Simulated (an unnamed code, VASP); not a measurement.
# TiH5: VASP beside the unnamed code

```
Ti H
1.0
    -2.13628    2.13628    2.60718
     2.13628   -2.13628    2.60718
     2.13628    2.13628   -2.60718
Ti H
1 5
Direct
  0.50000 0.50000 0.00000
  0.75000 0.25000 0.50000
  0.25000 0.75000 0.50000
  0.50000 0.00000 0.50000
  0.00000 0.50000 0.50000
  0.00000 0.00000 0.00000
```

Alike in both runs: task relaxation of cell and atoms; functional PBE; k mesh 6 × 6 × 6; occupations gaussian, width 0.1 eV; no spin polarisation.

```csv
,VASP,unnamed code
version,VASP 6.6.1,unnamed code
potentials or method,"VASP PAW PBE potentials, release 64 (Ti_sv, H)","scalar-relativistic, plane waves, PAW"
plane-wave cutoff (eV),600,420
valence electrons in the cell,17,17
```

|  | VASP | unnamed code | unnamed code less VASP |
| --- | --- | --- | --- |
| gap on the k mesh at the Fermi level, each at its own relaxed structure (eV) | none | none | - |
| relaxed volume (Å³/atom) | 5.36 | 5.36 | -0.005 |
| relaxed length of the cell vector where the two differ most in proportion (Å) | 3.511 | 3.510 | -0.0006 |

A gap of «none» marks a metal or a gap that the smearing closes.

Noted on VASP's run: the volume moved by over 15 %.

Cost of the runs:

|  | VASP | unnamed code |
| --- | --- | --- |
| wall time | not given | 10 s |
| run on | 1 core | 1 thread |
| processor | Intel Xeon Platinum 8375C (Ice Lake) | Arm Neoverse V1 |
| launch command | `mpirun -np 1 vasp_std > vasp.out` | `dft run input.yaml --threads 1 --pin off --max-ram 2560MiB --backend cpu --events-out ev --progress --plain --runs-dir out` |

Each time is that of a single run on a shared host, so it is rough. The unnamed code's time covers its whole relaxation, of 8 steps. The unnamed code was a development build. These times show the scale of the cost.
